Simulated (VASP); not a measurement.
A run of VASP 6.6.1 is set up as follows.

The input INCAR:

```
SYSTEM = KSi2
PREC = Accurate ; ENCUT = 500
EDIFF = 1E-6 ; ISMEAR = 0
SIGMA = 0.1 ; LREAL = .FALSE.
LASPH = .TRUE. ; NELM = 120
ALGO = Normal ; ISIF = 2
LWAVE = .FALSE. ; LCHARG = .FALSE.
GGA = PE ; NBANDS = 16
GGA_COMPAT = .FALSE.
```

KPOINTS

```
regular mesh
0
G
  4 4 4
  0 0 0
```

File POSCAR:

```
KSi2
1.0
    0.0000000000      3.3158028466      3.3158028466
    3.3158028466      0.0000000000      3.3158028466
    3.3158028466      3.3158028466      0.0000000000
K Si
1 2
Direct
    0.0000000000      0.0000000000      0.0000000000
    0.7500000000      0.7500000000      0.7500000000
    0.5000000000      0.5000000000      0.5000000000
```

Potentials or basis: VASP PAW PBE potentials, release 64 (K_sv, Si).

Run with:

```sh
$ cat potpaw_PBE.64/K_sv/POTCAR potpaw_PBE.64/Si/POTCAR > POTCAR
$ mpirun -np 1 vasp_std > vasp.out
```

Question: Estimate the band gap on the k mesh.

Answer: Zero (an odd number of electrons rules out a gap without spin polarisation).

Question: What does it give for the pressure?

Answer: 0.3 GPa.

Caveat: the k points lie up to 0.41 Å⁻¹ apart, too coarse for converged energies and pressures of a metal; an odd number of electrons without spin polarisation forces a metal; a magnetic or distorted state may lie lower.

Cost: the PBE single point behind this (3 atoms in its input) took 7.9 s of wall time on one MPI rank of Intel Xeon 8481C. The host was shared, so the time is rough.
